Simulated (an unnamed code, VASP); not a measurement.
# CaSe: VASP beside the unnamed code

```
Ca Se
1.0
     0.00000    2.97024    2.97024
     2.97024    0.00000    2.97024
     2.97024    2.97024    0.00000
Ca Se
1 1
Direct
  0.00000 0.00000 0.00000
  0.50000 0.50000 0.50000
```

Alike in both runs: task single point; functional PBE; k mesh 4 × 4 × 4; no spin polarisation.

```csv
,VASP,unnamed code
version,VASP 6.6.1,unnamed code
potentials or method,"VASP PAW PBE potentials, release 64 (Ca_sv, Se)","scalar-relativistic, plane waves, PAW"
plane-wave cutoff (eV),500,420
occupations,"gaussian, width 0.01 eV",fixed
valence electrons in the cell,16,26
```

The unnamed code gave:

* gap on the k mesh at the Fermi level (eV): 2.05
* least direct gap on the mesh (eV): 2.98
* pressure (GPa): 0.5

Question: Estimate VASP's values.

Answer: gap on the k mesh at the Fermi level (eV): 2.04; least direct gap on the mesh (eV): 2.97; pressure (GPa): 0.7.

VASP's potentials hold 16 valence electrons a cell and the unnamed code's 26, so a difference there can come from the potentials and not from the codes.

The k mesh is coarse, so the values compare programs but aren't converged.

Cost of the runs:

|  | VASP | unnamed code |
| --- | --- | --- |
| wall time | not given | 2.3 s |
| run on | 1 core | 1 thread |
| processor | Intel Xeon Platinum 8259CL (Skylake/Cascade Lake) | not recorded |
| launch command | `mpirun -np 1 vasp_std > vasp.out` | `dft run input.yaml --threads 1 --pin off --max-ram 1331MiB --backend cpu --events-out ev --progress --plain --runs-dir out` |

Each time is that of a single run on a shared host, so it is rough. A time includes anything else that the run computed. The unnamed code was a development build. These times show the scale of the cost.
